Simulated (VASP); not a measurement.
Here is a VASP 6.6.1 calculation.

Contents of POSCAR:

```
TePt
1.0
    3.4141296978      0.0000000000      0.0000000000
    0.0000000000      3.4141296978      0.0000000000
    0.0000000000      0.0000000000      3.4141296978
Pt Te
1 1
Direct
    0.0000000000      0.0000000000      0.0000000000
    0.5000000000      0.5000000000      0.5000000000
```

INCAR.step1

```
SYSTEM = TePt
PREC     = Accurate       ! precision mode
ENCUT    = 520            ! plane-wave cutoff, eV
EDIFF    = 1E-5           ! SCF threshold, eV
ISMEAR   = -1             ! smearing method
SIGMA    = 0.05           ! smearing width, eV
LREAL    = .FALSE.        ! projectors in reciprocal space
LASPH    = .TRUE.         ! aspherical terms in the spheres
NELM     = 100            ! most SCF steps
ALGO     = Normal         ! electronic algorithm
ISIF     = 2              ! what is computed and relaxed
LWAVE    = .TRUE.         ! write WAVECAR
LCHARG   = .FALSE.        ! write CHGCAR
NBANDS   = 15             ! bands
GGA      = PE             ! functional
```

File INCAR.step2:

```
SYSTEM = TePt
PREC     = Accurate       ! precision mode
ENCUT    = 520            ! plane-wave cutoff, eV
EDIFF    = 1E-6           ! SCF threshold, eV
ISMEAR   = -1             ! smearing method
SIGMA    = 0.05           ! smearing width, eV
LREAL    = .FALSE.        ! projectors in reciprocal space
LASPH    = .TRUE.         ! aspherical terms in the spheres
NELM     = 100            ! most SCF steps
ALGO     = Normal         ! electronic algorithm
ISIF     = 2              ! what is computed and relaxed
LWAVE    = .FALSE.        ! write WAVECAR
LCHARG   = .FALSE.        ! write CHGCAR
GGA      = PE             ! functional
LHFCALC  = .TRUE.         ! exact exchange
AEXX     = 0.25           ! exact-exchange fraction
HFSCREEN = 0.3            ! screening, 1/A
PRECFOCK = Normal       
NBANDS   = 15             ! bands
ISTART   = 1
```

File KPOINTS:

```
regular mesh
0
G
  4 4 4
  0 0 0
```

Potentials or basis: VASP PAW PBE potentials, release 64 (Pt, Te).

The run is started by

```bash
$ cat potpaw_PBE.64/Pt/POTCAR potpaw_PBE.64/Te/POTCAR > POTCAR
$ cp INCAR.step1 INCAR
$ mpirun -np 1 vasp_std > vasp.out
$ cp INCAR.step2 INCAR
$ mpirun -np 1 vasp_std > vasp.out
```

(1) What does it give for the band gap on the k mesh?

(2) Predict the pressure.

Answers

(1) zero (bands 8 and 9 overlap by 4.32 eV).

(2) -0.8 GPa.

Caveat: the k points lie up to 0.46 Å⁻¹ apart, too coarse for converged energies and pressures of a metal; the PAW data sets were made with another functional, which shifts forces and pressure a little; spin-orbit coupling is left out, which moves the levels of the heavy elements.

Time and hardware: the VASP run behind this (2 atoms in its input) took 6.9 min of wall time on one MPI rank of Intel Xeon Platinum 8259CL (Skylake/Cascade Lake). The host was shared with other jobs, which can slow a run.
